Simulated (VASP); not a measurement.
FeGe, 6 atoms in the cell. The structure is hexagonal, space group P6/mmm (No. 191). The conventional cell has a = 4.998 Å, b = 4.998 Å, c = 4.116 Å, α = 90.00°, β = 90.00°, γ = 120.00°. Ge (site symmetry -6m2) has 6 Fe at 2.51 Å and 3 Ge at 2.89 Å within 3.3 Å. Ge (site symmetry 6/mmm) has 6 Fe at 2.50 Å within 3.3 Å. Within 3.3 Å of Fe (site symmetry mmm) lie 6 Ge at 2.50 to 2.51 Å and 4 Fe at 2.50 Å. 

| Property | Result |
| --- | --- |
| Program | VASP 6.6.1 |
| Task | single point |
| Functional | PBEsol |
| Potentials or basis | VASP PAW PBE potentials, release 64 (Ge_d, Fe) |
| Cutoff | 520 eV |
| k mesh | 6 × 6 × 7 |
| Occupations | fermi-dirac, width 0.05 eV |
| Spin | collinear spin, ferromagnetic start |
| Starting moments | [0.0, 0.0, 0.0, 3.0, 3.0, 3.0] μB |
| Dipole correction | no |
| Further INCAR settings | ALGO = Normal; EDIFF = 1e-06; NBANDS = 46 |

Potentials or basis: VASP PAW PBE potentials, release 64 (Ge_d, Fe).

The run is started by

```console
$ cat potpaw_PBE.64/Ge_d/POTCAR potpaw_PBE.64/Fe/POTCAR > POTCAR
$ mpirun -np 1 vasp_std > vasp.out
```

Hardware: 1 thread of Intel(R) Xeon(R) Platinum 8375C CPU @ 2.90GHz (Ice Lake), on a shared host.

Problem. How long does it take, and how much memory?

Solution. Wall time 4.5 min on 1 thread of Intel(R) Xeon(R) Platinum 8375C CPU @ 2.90GHz (Ice Lake) (shared host), peak memory 0.35 GiB. Counts: scf iterations 16, k points 28.
